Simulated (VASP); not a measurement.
# CuO (Cccm) in VASP: a series of runs

The runs below take CuO through single point, relaxation of cell and atoms, with PBE+U, PBEsol, PBEsol+U.

Program: VASP 6.6.1. These are calculated values, not measurements. Logs are shortened: lines on timing, memory, paths and dates and some standing lists are left out, and cuts for length are marked.

### Step 1. The cell of the first run

It takes space group Cccm (No. 66, orthorhombic). Conventional cell: a = 3.982 Å, b = 4.307 Å, c = 5.156 Å, α = 90.00°, β = 90.00°, γ = 90.00°. Within 2.6 Å of Cu (site symmetry 2/m) lie 4 O at 1.95 Å. O (site symmetry 222) has 4 Cu at 1.95 Å and 2 O at 2.58 Å within 2.6 Å.

### Step 2. Single point, PBE+U

Contents of INCAR:

```
  ALGO = Normal
  EDIFF = 1E-6
  ENCUT = 820
  GGA = PE
  GGA_COMPAT = False
  ISIF = 2
  ISMEAR = -1
  LASPH = True
  LCHARG = True
  LDAU = True
  LDAUJ = 0 0
  LDAUL = 2 -1
  LDAUPRINT = 1
  LDAUTYPE = 2
  LDAUU = 6 0
  LELF = True
  LMAXMIX = 4
  LREAL = False
  LVHAR = True
  LWAVE = False
  NBANDS = 33
  NELM = 200
  PREC = Accurate
  SIGMA = 0.05
```

Contents of KPOINTS:

```
k-points
0
Gamma
  9 9 5
```

Contents of POSCAR:

```
CuO
1.0
    1.9909680000     -2.1535500000      0.0000000000
    1.9909680000      2.1535500000      0.0000000000
    0.0000000000      0.0000000000      5.1559280000
Cu O
2 2
Direct
    0.5000000000      0.0000000000      0.0000000000
    0.0000000000      0.5000000000      0.5000000000
    0.5000000000      0.5000000000      0.2500000000
    0.5000000000      0.5000000000      0.7500000000
```

Potentials or basis: VASP PAW PBE potentials, release 64 (Cu_sv_GW, O).

Run with:

```sh
> cat potpaw_PBE.64/Cu_sv_GW/POTCAR potpaw_PBE.64/O/POTCAR > POTCAR
> mpirun -np 1 vasp_std > vasp.out
```

OUTCAR:

```text
EDIFF = 1E-6
   ENCUT = 820
   GGA = PE
   ISIF = 2
   ISMEAR = -1
   LASPH = True
   LREAL = False
   NELM = 200
   PREC = Accurate

 ion  position               nearest neighbor table
   1  0.500  0.000  0.000-   3 1.95   4 1.95   3 1.95   4 1.95
   2  0.000  0.500  0.500-   3 1.95   4 1.95   3 1.95   4 1.95
   3  0.500  0.500  0.250-   1 1.95   2 1.95   1 1.95   2 1.95
   4  0.500  0.500  0.750-   1 1.95   2 1.95   1 1.95   2 1.95

  LATTYP: Found a base centered orthorhombic cell.
 ALAT       =     3.9819360000
 B/A-ratio  =     1.0816597755
 C/A-ratio  =     1.2948294498

  Lattice vectors:

 A1 = (   1.9909680000,  -2.1535500000,   0.0000000000)
 A2 = (   1.9909680000,   2.1535500000,   0.0000000000)
 A3 = (   0.0000000000,   0.0000000000,   5.1559280000)

Analysis of symmetry for initial positions (statically):
=====================================================================
 Subroutine PRICEL returns:
 Original cell was already a primitive cell.

 Routine SETGRP: Setting up the symmetry group for a
 base centered orthorhombic supercell.

 Subroutine GETGRP returns: Found  8 space group operations
 (whereof  4 operations were pure point group operations)
 out of a pool of  8 trial point group operations.

The static configuration has the point symmetry C_2h.
 The point group associated with its full space group is D_2h.

Analysis of symmetry for dynamics (positions and initial velocities):
=====================================================================
 Subroutine PRICEL returns:
 Original cell was already a primitive cell.

 Routine SETGRP: Setting up the symmetry group for a
 base centered orthorhombic supercell.

 Subroutine GETGRP returns: Found  8 space group operations
 (whereof  4 operations were pure point group operations)
 out of a pool of  8 trial point group operations.

The dynamic configuration has the point symmetry C_2h.
 The point group associated with its full space group is D_2h.

 Subroutine INISYM returns: Found  8 space group operations
 (whereof  4 operations are pure point group operations),
 and found     1 'primitive' translations

----------------------------------------------------------------------------------------

                                     Primitive cell

  volume of cell :      44.2136

  direct lattice vectors                    reciprocal lattice vectors
     1.990968000 -2.153550000  0.000000000     0.251134122 -0.232174781  0.000000000
     1.990968000  2.153550000  0.000000000     0.251134122  0.232174781  0.000000000
     0.000000000  0.000000000  5.155928000     0.000000000  0.000000000  0.193951506

  length of vectors
     2.932870809  2.932870809  5.155928000     0.342013854  0.342013854  0.193951506

  position of ions in fractional coordinates (direct lattice)
     0.500000000  0.000000000  0.000000000
     0.000000000  0.500000000  0.500000000
     0.500000000  0.500000000  0.250000000
     0.500000000  0.500000000  0.750000000

  ion indices of the primitive-cell ions
   primitive index   ion index
                 1           1
                 2           2
                 3           3
                 4           4

----------------------------------------------------------------------------------------

 KPOINTS: k-points

Automatic generation of k-mesh.
 Grid dimensions read from file:
 generate k-points for:    9    9    5

 Generating k-lattice:

  Cartesian coordinates                     Fractional coordinates (reciprocal lattice)
     0.027903791 -0.025797198  0.000000000     0.111111111  0.000000000  0.000000000
     0.027903791  0.025797198  0.000000000     0.000000000  0.111111111  0.000000000
     0.000000000  0.000000000  0.038790301     0.000000000  0.000000000  0.200000000

  Length of vectors
     0.038001539  0.038001539  0.038790301
[... 44 lines left out ...]
 SYSTEM =  unknown system
   PREC   = accura    normal or accurate (medium, high low for compatibility)
   ISTART =      0    job   : 0-new  1-cont  2-samecut
   ICHARG =      2    charge: 1-file 2-atom 10-const
   ISPIN  =      1    spin polarized calculation?
   LNONCOLLINEAR =      F non collinear calculations
   LSORBIT =      F    spin-orbit coupling
   LASPH  =      T    aspherical Exc in radial PAW
   ENCUT  =  820.0 eV  60.27 Ry    7.76 a.u.   6.85  6.85 12.04*2*pi/ulx,y,z
   NELM   =    200;   NELMIN=  2; NELMDL= -5     # of ELM steps
   EDIFF  = 0.1E-05   stopping-criterion for ELM
   LREAL  =      F    real-space projection
   EDIFFG = 0.1E-04   stopping-criterion for IOM
   NSW    =      0    number of steps for IOM
   IBRION =     -1    ionic relax: 0-MD 1-quasi-New 2-CG
   NFREE  =      0    steps in history (QN), initial steepest desc. (CG)
   ISIF   =      2    stress and relaxation
   ISYM   =      2    0-nonsym 1-usesym 2-fastsym
   POTIM  = 0.5000    time-step for ionic-motion
   TEBEG  =    0.0;   TEEND  =   0.0 temperature during run
   PSTRESS=    0.0 pullay stress
   NELECT =      50.0000    total number of electrons
   NUPDOWN=      -1.0000    fix difference up-down
   EMIN   =  10.00;   EMAX   =-10.00  energy-range for DOS
   EFERMI =   0.00;   METHOD = LEGACY
   ISMEAR =    -1;   SIGMA  =   0.05  broadening in eV -4-tet -1-fermi 0-gaus
   EFERMI_NEDOS =   21; number of points for ismear=-14 and -15
   IALGO  =     38    algorithm
   IMIX   =      4    mixing-type and parameters
     AMIX     =   0.40;   BMIX     =  1.00
     AMIX_MAG =   1.60;   BMIX_MAG =  1.00
  volume/ion in A,a.u.               =      11.05        74.59
  Fermi-wavevector in a.u.,A,eV,Ry     =   1.705609  3.223134 39.580735  2.909102
  Thomas-Fermi vector in A             =   2.784798
   LORBIT       =      0    0 simple, 1 ext, 2 COOP (PROOUT), +10 PAW based schemes
 LDA+U is selected, type is set to LDAUTYPE =  2
   angular momentum for each species LDAUL =     2   -1
   U (eV)           for each species LDAUU =   6.0  0.0
   J (eV)           for each species LDAUJ =   0.0  0.0
   GGA     = PE    functional components
   LHFCALC =     F    Hartree Fock is set to
   AEXX    =    0.0000 exact exchange contribution
   IVDW    =     0    specifies the selected vdW correction
   LEPSILON=     F    determine dielectric tensor
   LRPA    =     F    only Hartree local field effects (RPA)
 non-spin polarized calculation
  energy-cutoff  :      820.00
  volume of cell :       44.21
 maximum number of plane-waves:      2372
   NGX = 13   NGY = 13   NGZ = 25

atom =   1  type =  1  l = 2

 onsite density matrix

spin component  1

  0.9217  0.0000 -0.0149  0.0000  0.0006
  0.0000  0.8399  0.0000 -0.0963  0.0000
 -0.0149  0.0000  0.9470  0.0000  0.0004
  0.0000 -0.0963  0.0000  0.8539  0.0000
  0.0006  0.0000  0.0004  0.0000  0.9432

spin component  2

  0.9217  0.0000 -0.0149  0.0000  0.0006
  0.0000  0.8399  0.0000 -0.0963  0.0000
 -0.0149  0.0000  0.9470  0.0000  0.0004
  0.0000 -0.0963  0.0000  0.8539  0.0000
  0.0006  0.0000  0.0004  0.0000  0.9432

 occupancies and eigenvectors

  o =  0.7503  v =  0.0000 -0.7324  0.0000 -0.6809  0.0000  0.0000  0.0000  0.0000  0.0000  0.0000      0.0000  0.0000  0.0000  0.0000  0.0000  0.0000  0.0000  0.0000  0.0000  0.0000
  o =  0.7503  v =  0.0000  0.0000  0.0000  0.0000  0.0000  0.0000 -0.7324  0.0000 -0.6809  0.0000      0.0000  0.0000  0.0000  0.0000  0.0000  0.0000  0.0000  0.0000  0.0000  0.0000
  o =  0.9148  v =  0.9071  0.0000  0.4202 -0.0000 -0.0232  0.0000  0.0000  0.0000  0.0000  0.0000      0.0000  0.0000  0.0000  0.0000  0.0000  0.0000  0.0000  0.0000  0.0000  0.0000
  o =  0.9148  v =  0.0000  0.0000  0.0000  0.0000  0.0000  0.9071  0.0000  0.4202 -0.0000 -0.0232      0.0000  0.0000  0.0000  0.0000  0.0000  0.0000  0.0000  0.0000  0.0000  0.0000
  o =  0.9432  v =  0.0252 -0.0000  0.0008  0.0000  0.9997  0.0000  0.0000  0.0000  0.0000  0.0000      0.0000  0.0000  0.0000  0.0000  0.0000  0.0000  0.0000  0.0000  0.0000  0.0000
  o =  0.9432  v =  0.0000  0.0000  0.0000  0.0000  0.0000  0.0252 -0.0000  0.0008  0.0000  0.9997      0.0000  0.0000  0.0000  0.0000  0.0000  0.0000  0.0000  0.0000  0.0000  0.0000
  o =  0.9435  v =  0.0000  0.6809  0.0000 -0.7324  0.0000  0.0000  0.0000  0.0000  0.0000  0.0000      0.0000  0.0000  0.0000  0.0000  0.0000  0.0000  0.0000  0.0000  0.0000  0.0000
  o =  0.9435  v =  0.0000  0.0000  0.0000  0.0000  0.0000  0.0000  0.6809  0.0000 -0.7324  0.0000      0.0000  0.0000  0.0000  0.0000  0.0000  0.0000  0.0000  0.0000  0.0000  0.0000
  o =  0.9539  v =  0.0000  0.0000  0.0000  0.0000  0.0000  0.4201  0.0000 -0.9074 -0.0000 -0.0099      0.0000  0.0000  0.0000  0.0000  0.0000  0.0000  0.0000  0.0000  0.0000  0.0000
  o =  0.9539  v =  0.4201  0.0000 -0.9074 -0.0000 -0.0099  0.0000  0.0000  0.0000  0.0000  0.0000      0.0000  0.0000  0.0000  0.0000  0.0000  0.0000  0.0000  0.0000  0.0000  0.0000

atom =   2  type =  1  l = 2

 onsite density matrix

spin component  1

  0.9217  0.0000  0.0149  0.0000 -0.0006
  0.0000  0.8399  0.0000  0.0963  0.0000
  0.0149  0.0000  0.9470  0.0000  0.0004
  0.0000  0.0963  0.0000  0.8539  0.0000
 -0.0006  0.0000  0.0004  0.0000  0.9432

spin component  2

  0.9217  0.0000  0.0149  0.0000 -0.0006
  0.0000  0.8399  0.0000  0.0963  0.0000
  0.0149  0.0000  0.9470  0.0000  0.0004
  0.0000  0.0963  0.0000  0.8539  0.0000
 -0.0006  0.0000  0.0004  0.0000  0.9432

 occupancies and eigenvectors

  o =  0.7503  v = -0.0000 -0.7324  0.0000  0.6809 -0.0000  0.0000  0.0000  0.0000  0.0000  0.0000      0.0000  0.0000  0.0000  0.0000  0.0000  0.0000  0.0000  0.0000  0.0000  0.0000
  o =  0.7503  v =  0.0000  0.0000  0.0000  0.0000  0.0000 -0.0000 -0.7324  0.0000  0.6809 -0.0000      0.0000  0.0000  0.0000  0.0000  0.0000  0.0000  0.0000  0.0000  0.0000  0.0000
  o =  0.9148  v =  0.9071  0.0000 -0.4202  0.0000  0.0232  0.0000  0.0000  0.0000  0.0000  0.0000      0.0000  0.0000  0.0000  0.0000  0.0000  0.0000  0.0000  0.0000  0.0000  0.0000
  o =  0.9148  v =  0.0000  0.0000  0.0000  0.0000  0.0000  0.9071  0.0000 -0.4202  0.0000  0.0232      0.0000  0.0000  0.0000  0.0000  0.0000  0.0000  0.0000  0.0000  0.0000  0.0000
  o =  0.9432  v =  0.0252 -0.0000 -0.0008 -0.0000 -0.9997  0.0000  0.0000  0.0000  0.0000  0.0000      0.0000  0.0000  0.0000  0.0000  0.0000  0.0000  0.0000  0.0000  0.0000  0.0000
  o =  0.9432  v =  0.0000  0.0000  0.0000  0.0000  0.0000  0.0252 -0.0000 -0.0008 -0.0000 -0.9997      0.0000  0.0000  0.0000  0.0000  0.0000  0.0000  0.0000  0.0000  0.0000  0.0000
  o =  0.9435  v =  0.0000  0.6809 -0.0000  0.7324 -0.0000  0.0000  0.0000  0.0000  0.0000  0.0000      0.0000  0.0000  0.0000  0.0000  0.0000  0.0000  0.0000  0.0000  0.0000  0.0000
  o =  0.9435  v =  0.0000  0.0000  0.0000  0.0000  0.0000  0.0000  0.6809 -0.0000  0.7324 -0.0000      0.0000  0.0000  0.0000  0.0000  0.0000  0.0000  0.0000  0.0000  0.0000  0.0000
  o =  0.9539  v =  0.0000  0.0000  0.0000  0.0000  0.0000 -0.4201 -0.0000 -0.9074 -0.0000 -0.0099      0.0000  0.0000  0.0000  0.0000  0.0000  0.0000  0.0000  0.0000  0.0000  0.0000
  o =  0.9539  v = -0.4201 -0.0000 -0.9074 -0.0000 -0.0099  0.0000  0.0000  0.0000  0.0000  0.0000      0.0000  0.0000  0.0000  0.0000  0.0000  0.0000  0.0000  0.0000  0.0000  0.0000

 number of electron      49.9999989 magnetization

 Free energy of the ion-electron system (eV)
  ---------------------------------------------------
  ext. energy  EPLUGINS =         0.00000000
  ---------------------------------------------------
  free energy    TOTEN  =       -14.57347900 eV

  energy without entropy =      -14.55392345  energy(sigma->0) =      -14.56370123

 E-fermi :   4.5879     XC(G=0): -11.5849

 val. band max:        4.5852444070   @ k =   0.4444   0.4444   0.4000
 cond. band min:       4.6033396087   @ k =  -0.4444   0.2222   0.4000
 fundamental gap:      0.0180952017
 Fermi energy:         4.5878638533

 k-point     1 :       0.0000    0.0000    0.0000
  band No.  band energies     occupation
      1    -106.5991      2.00000
      2    -106.5987      2.00000
      3     -64.1441      2.00000
      4     -64.1437      2.00000
      5     -64.1305      2.00000
      6     -64.1246      2.00000
[... 853 lines left out ...]
     32      16.3965      0.00000
     33      16.6024      0.00000

 [... further k-points ...]
[... 5 lines left out ...]
  --------------------------------------------------------------------------------------
  -------------------------------------------------------------------------------------
  Total        0.2524051      0.1384288      0.2540754      0.0000000      0.0000000      0.0000000
  in kB        9.1464530      5.0162710      9.2069783      0.0000000      0.0000000      0.0000000
  external PRESSURE =       7.7899008 kB  Pullay stress =       0.0000000 kB

 VOLUME and BASIS-vectors are now :
 -----------------------------------------------------------------------------
  energy-cutoff  :      820.00
  volume of cell :       44.21
      direct lattice vectors                 reciprocal lattice vectors
     1.990968000 -2.153550000  0.000000000     0.251134122 -0.232174781  0.000000000
     1.990968000  2.153550000  0.000000000     0.251134122  0.232174781  0.000000000
     0.000000000  0.000000000  5.155928000     0.000000000  0.000000000  0.193951506

 POSITION                                       TOTAL-FORCE (eV/Angst)
 -----------------------------------------------------------------------------------
      0.99548     -1.07678      0.00000         0.000000     -0.000000     -0.000000
      0.99548      1.07678      2.57796         0.000000     -0.000000     -0.000000
      1.99097      0.00000      1.28898         0.000000      0.000000     -0.000000
      1.99097      0.00000      3.86695         0.000000      0.000000      0.000000
 -----------------------------------------------------------------------------------
    total drift:                                0.000000      0.000000     -0.000000

  FREE ENERGIE OF THE ION-ELECTRON SYSTEM (eV)
  ---------------------------------------------------
  free  energy   TOTEN  =       -14.5734790036 eV

  energy  without entropy=      -14.5539234513  energy(sigma->0) =      -14.56370123
```

Wall time 3.8 min (1 thread of Intel Xeon Platinum 8259CL at 2.50GHz (Skylake/Cascade Lake), shared host); peak memory 0.34 GiB.

Results:

| Quantity | Value |
| --- | --- |
| Free energy | -14.5735 eV |
| Pressure | 0.8 GPa |
| Band gap on the k mesh | zero (bands 25 and 26 overlap by 0.90 eV) |

Stress tensor (GPa, compression positive):
```
0.91 0.00 0.00
0.00 0.50 0.00
0.00 0.00 0.92
```

Eigenvalues of the final occupation matrices:
```tsv
site	spin	trace	eigenvalues
site 1 d	1	4.51	0.75 0.91 0.94 0.94 0.95
site 1 d	2	4.51	0.75 0.91 0.94 0.94 0.95
site 2 d	1	4.51	0.75 0.91 0.94 0.94 0.95
site 2 d	2	4.51	0.75 0.91 0.94 0.94 0.95
```

Caveat: U without spin polarisation on a metal has little footing.

(Part 1 of 2 ends here.)

The gap in the log of VASP goes by the Fermi energy; the results here count the filled bands.